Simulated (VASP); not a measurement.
Sn2HBr3, 6 atoms in the cell. The structure is trigonal, space group P3m1 (No. 156). The conventional cell has a = 4.062 Å, b = 4.062 Å, c = 13.134 Å, α = 90.00°, β = 90.00°, γ = 120.00°. Sn (site symmetry 3m) has 4 Br at 2.71 to 3.47 Å within 3.6 Å. Sn (site symmetry 3m) has 4 Br at 2.60 to 3.21 Å within 3.4 Å. H (site symmetry 3m) has 1 Br at 1.47 Å within 2.0 Å. Br (site symmetry 3m) has 4 Sn at 2.71 to 3.21 Å within 3.6 Å. Within 3.4 Å of Br (site symmetry 3m) lie 1 Sn at 2.60 Å and 3 H at 2.84 Å. Within 2.0 Å of Br (site symmetry 3m) lie 1 H at 1.47 Å. The cell was generated, and may not be a known phase.

```yaml
Program: VASP 6.6.1
Task: single point
Functional: PBE
Potentials_or_basis: VASP PAW PBE potentials, release 64 (Sn_d, H, Br)
Cutoff: 500 eV
k_mesh: 3 × 3 × 1
Occupations: gaussian, width 0.15 eV
Spin: no spin polarisation
Dipole_correction: no
Further_INCAR_settings: ALGO = Normal; EDIFF = 1e-06; NBANDS = 34
```

Potentials or basis: VASP PAW PBE potentials, release 64 (Sn_d, H, Br).

The run is started by

```console
$ cat potpaw_PBE.64/Sn_d/POTCAR potpaw_PBE.64/H/POTCAR potpaw_PBE.64/Br/POTCAR > POTCAR
$ mpirun -np 1 vasp_std > vasp.out
```

Hardware: 1 thread of Intel(R) Xeon(R) Processor (Emerald Rapids), on a shared host.

How long does it take, and how much memory?

Wall time 71 s on 1 thread of Intel(R) Xeon(R) Processor (Emerald Rapids), with other jobs on the host, peak memory 0.27 GiB. Counts: scf iterations 15, k points 3.
